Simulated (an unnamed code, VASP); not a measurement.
Two plane-wave programs on WO

Contents of POSCAR:

```
WO
1.0
    0.0000000000      2.2814991064      2.2814991064
    2.2814991064      0.0000000000      2.2814991064
    4.5629982129      4.5629982129      0.0000000000
W O
2 2
Direct
    0.0000000000      1.0000000000      1.0000000000
    0.0000000000      1.0000000000      0.5000000000
    0.2500000000      0.2500000000      0.1250000000
    0.2500000000      0.2500000000      0.6250000000
```

Contents of INCAR.step1:

```
SYSTEM = WO
PREC     = Accurate       ! precision mode
ENCUT    = 520            ! plane-wave cutoff, eV
ISMEAR   = 0              ! smearing method
SIGMA    = 0.02           ! smearing width, eV
LREAL    = .FALSE.        ! projectors in reciprocal space
LASPH    = .TRUE.         ! aspherical terms in the spheres
NELM     = 150            ! most SCF steps
ISPIN    = 2              ! spin polarisation
MAGMOM   = 1 -1 0 0       ! initial moments
LMAXMIX  = 4              ! l up to which the mixer works
LDAU     = .TRUE.         ! DFT+U
LDAUTYPE = 2            
LDAUL    = 2 -1           ! shell
LDAUU    = 6.2 0          ! U, eV
LDAUJ    = 0 0          
NBANDS   = 32             ! bands
GGA      = PE             ! functional
ALGO     = Normal         ! electronic algorithm
EDIFF    = 1E-4           ! SCF threshold, eV
LWAVE    = .TRUE.         ! write WAVECAR
LCHARG   = .FALSE.        ! write CHGCAR
```

Contents of INCAR.step2:

```
SYSTEM = WO
PREC     = Accurate       ! precision mode
ENCUT    = 520            ! plane-wave cutoff, eV
EDIFF    = 1E-6           ! SCF threshold, eV
ISMEAR   = 0              ! smearing method
SIGMA    = 0.02           ! smearing width, eV
LREAL    = .FALSE.        ! projectors in reciprocal space
LASPH    = .TRUE.         ! aspherical terms in the spheres
NELM     = 150            ! most SCF steps
ALGO     = Normal         ! electronic algorithm
ISIF     = 2              ! what is computed and relaxed
LWAVE    = .FALSE.        ! write WAVECAR
LCHARG   = .TRUE.         ! write CHGCAR
ISPIN    = 2              ! spin polarisation
MAGMOM   = 1 -1 0 0       ! initial moments
LORBIT   = 11             ! projections on sites
LMAXMIX  = 4              ! l up to which the mixer works
LDAU     = .TRUE.         ! DFT+U
LDAUTYPE = 2            
LDAUL    = 2 -1           ! shell
LDAUU    = 6.2 0          ! U, eV
LDAUJ    = 0 0          
LDAUPRINT= 1            
METAGGA  = R2SCAN         ! meta-GGA
LMIXTAU  = .TRUE.       
LELF     = .TRUE.         ! ELF
LVHAR    = .TRUE.       
NBANDS   = 32             ! bands
ISTART   = 1
```

Contents of KPOINTS:

```
regular mesh
0
G
  10 10 5
  0 0 0
```

Input for the unnamed code:

```yaml
crystal:
  lattice:
    - [0.0, 2.2814991064, 2.2814991064]
    - [2.2814991064, 0.0, 2.2814991064]
    - [4.5629982129, 4.5629982129, 0.0]
  atoms:
    - { symbol: W, position: [0.0, 1.0, 1.0], spin: 1.0 }
    - { symbol: O, position: [0.25, 0.25, 0.125] }
    - { symbol: W, position: [0.0, 1.0, 0.5], spin: -1.0 }
    - { symbol: O, position: [0.25, 0.25, 0.625] }
basis:
  ecutwfc: 500
kpoints:
  mp_grid: { grid: [10, 10, 5] }
hamiltonian:
  xc: r2scan
  hubbard: { sites: [{ species: W, l: d, u_eff: 6.2 }] }
scf:
  occupations: { method: gaussian, width: 0.02 }
output:
  forces: true
  stress: true
  eigenvalues: true
  populations: true
magnetization:
  spin_polarized: true
```

Alike in both runs: task single point; functional r2SCAN; k mesh 10 × 10 × 5; occupations gaussian, width 0.02 eV; collinear spin; Hubbard terms W d U = 6.2 eV.

```csv
,VASP,unnamed code
version,VASP 6.6.1,unnamed code
potentials or method,"VASP PAW PBE potentials, release 64 (W_sv, O)","scalar-relativistic, plane waves, PAW"
plane-wave cutoff (eV),520,500
valence electrons in the cell,40,40
```

```tsv
	VASP	unnamed code	unnamed code less VASP
gap on the k mesh at the Fermi level (eV)	1.06	1.35	+0.288
least direct gap on the mesh (eV)	1.32	1.80	+0.481
net moment per atom (μB)	0.00	0.00	0.000
size of the moment on the site where the two differ most (μB)	1.73	1.02	-0.709
```

VASP's potentials were made for PBE, not for r2SCAN. Site moments also hang on the region over which each program counts them. The programs project onto different local orbitals, so the same U acts differently, and such runs can settle in different states. The unnamed code's warnings: stability check not made.

Spin-orbit coupling is off throughout.

Cost of the runs:

- unnamed code: 77 s of wall time on 1 thread of an Intel Xeon at 2.5 GHz (Skylake/Cascade Lake), started by `dft run input.yaml --threads 1 --pin off --max-ram 2560MiB --backend cpu --events-out ev --progress --plain --runs-dir out`.

Each run was timed once on a host shared with other jobs, which can slow it. A run may also have computed things that aren't shown. The unnamed code was a development build.
